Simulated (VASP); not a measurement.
Set up this calculation in VASP 6.6.1, as the native input.

```yaml
Task: molecular dynamics
Functional: PBE
Potentials_or_basis: VASP PAW PBE potentials, release 64 (Mg, Se)
Cutoff: 440 eV
k_mesh: 2 × 2 × 2
Occupations: fermi-dirac, width 0.02 eV
Spin: no spin polarisation
Dipole_correction: no
Further_INCAR_settings: PREC = Normal; ALGO = Normal; EDIFF = 1e-05; NBANDS = 46; ISYM = 0; MAXMIX = 40; IBRION = 0; POTIM = 1.5; NSW = 40
```

The structure of MgSe lies in POSCAR:

```
MgSe
1.0
    0.0000000000      5.4725387524      5.4725387524
    5.4725387524      0.0000000000      5.4725387524
    5.4725387524      5.4725387524      0.0000000000
Mg Se
8 8
Direct
    0.0000000000      0.0000000000      0.0000000000
    0.0000000000      0.0000000000      0.5000000000
    0.0000000000      0.5000000000      0.0000000000
    0.0000000000      0.5000000000      0.5000000000
    0.5000000000      0.0000000000      0.0000000000
    0.5000000000      0.0000000000      0.5000000000
    0.5000000000      0.5000000000      0.0000000000
    0.5000000000      0.5000000000      0.5000000000
    0.2500000000      0.2500000000      0.2500000000
    0.2500000000      0.2500000000      0.7500000000
    0.2500000000      0.7500000000      0.2500000000
    0.2500000000      0.7500000000      0.7500000000
    0.7500000000      0.2500000000      0.2500000000
    0.7500000000      0.2500000000      0.7500000000
    0.7500000000      0.7500000000      0.2500000000
    0.7500000000      0.7500000000      0.7500000000
```

One way to write it, as run:

INCAR

```
PREC     = Normal         # precision mode
ENCUT    = 440            # plane-wave cutoff, eV
EDIFF    = 1E-5           # SCF threshold, eV
ISMEAR   = -1             # smearing method
SIGMA    = 0.02           # smearing width, eV
LREAL    = False          # projectors in reciprocal space
LASPH    = True           # aspherical terms in the spheres
NELM     = 120            # most SCF steps
ALGO     = Normal         # electronic algorithm
ISIF     = 2              # what is computed and relaxed
LWAVE    = False          # write WAVECAR
LCHARG   = False          # write CHGCAR
GGA      = PE             # functional
NBANDS   = 46             # bands
IBRION   = 0              # ionic algorithm
NSW      = 40             # ionic steps
POTIM    = 1.5            # step
TEBEG    = 200.0        
TEEND    = 200.0        
ISYM     = 0            
NELMIN   = 4            
RANDOM_SEED= 6893 0 0     
MDALGO   = 2            
SMASS    = 0            
GGA_COMPAT= False        
MAXMIX   = 40
```

KPOINTS

```
regular mesh
0
Gamma
  2 2 2
```

Potentials or basis: VASP PAW PBE potentials, release 64 (Mg, Se).

Command:

```bash
$ cat potpaw_PBE.64/Mg/POTCAR potpaw_PBE.64/Se/POTCAR > POTCAR
$ mpirun -np 1 vasp_std > vasp.out
```

Wall time 10 min on 1 thread of Intel(R) Xeon(R) 6975P-C (Granite Rapids), with other jobs on the host, peak memory 0.39 GiB.
